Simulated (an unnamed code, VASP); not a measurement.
**Two plane-wave programs on CaO**

File POSCAR:

```
CaO
1.0
    0.0000000000      2.3987914579      2.3987914579
    2.3987914579      0.0000000000      2.3987914579
    2.3987914579      2.3987914579      0.0000000000
Ca O
1 1
Direct
    0.0000000000      0.0000000000      0.0000000000
    0.5000000000      0.5000000000      0.5000000000
```

File INCAR.step1:

```
SYSTEM = CaO
PREC = Accurate
ENCUT = 520
EDIFF = 1E-5
ISMEAR = -1
SIGMA = 0.05
LREAL = .False.
LASPH = .True.
NELM = 80
ALGO = Normal
ISIF = 2
LWAVE = .True.
GGA = PE
NBANDS = 15
```

Contents of INCAR.step2:

```
SYSTEM = CaO
PREC = Accurate
ENCUT = 520
EDIFF = 1E-7
ISMEAR = -1
SIGMA = 0.05
LREAL = .False.
LASPH = .True.
NELM = 80
ALGO = Normal
ISIF = 2
LWAVE = .False.
LCHARG = .True.
GGA = PE
LHFCALC = .True.
HFSCREEN = 0.2079
PRECFOCK = Normal
LELF = .True.
LVHAR = .True.
ISTART = 1
NBANDS = 15
```

KPOINTS

```
regular mesh
0
Gamma
  4 4 4
  0 0 0
```

Input for the unnamed code:

```yaml
crystal:
  lattice:
    - [0.0, 2.398791457936, 2.398791457936]
    - [2.398791457936, 0.0, 2.398791457936]
    - [2.398791457936, 2.398791457936, 0.0]
  atoms:
    - { symbol: Ca, position: [0.0, 0.0, 0.0] }
    - { symbol: O, position: [0.5, 0.5, 0.5] }
kpoints:
  mp_grid: { grid: [4, 4, 4] }
hamiltonian:
  xc: hse06
  pseudopotentials:
    kind: paw
    paw:
      Ca: "pseudopotentials/pbe/paw/dft_paw_generated_hard_1/Ca.paw"
      O: "pseudopotentials/pbe/paw/dft_paw_generated_hard_1/O.paw"
scf:
  occupations: { method: fermi_dirac, width: 0.05 }
  convergence: { dr2_threshold: "1e-10 eV" }
  exx: { energy_threshold: "2e-8 eV", singularity: regularized }
output:
  forces: true
  stress: true
  eigenvalues: true
```

Alike in both runs: task single point; functional HSE06; k mesh 4 × 4 × 4; occupations fermi-dirac, width 0.05 eV; no spin polarisation.

```csv
,VASP,unnamed code
version,VASP 6.6.1,unnamed-code development build
potentials or method,"VASP PAW PBE potentials, release 64 (Ca_sv, O)","plane waves, PAW datasets (generated hard set"
plane-wave cutoff (eV),520,700
valence electrons in the cell,16,16
```

VASP gave:

| Quantity | Value |
| --- | --- |
| gap on the k mesh at the Fermi level (eV) | 5.29 |

Q: What did the unnamed code give for the same quantities?

A: gap on the k mesh at the Fermi level (eV): 5.31.

With one functional, cell and mesh, what is left measures potentials, basis and numerics.

The k mesh is coarse, so the values compare programs but aren't converged.

Launch command: `mpirun -np 1 vasp_std > vasp.out`.
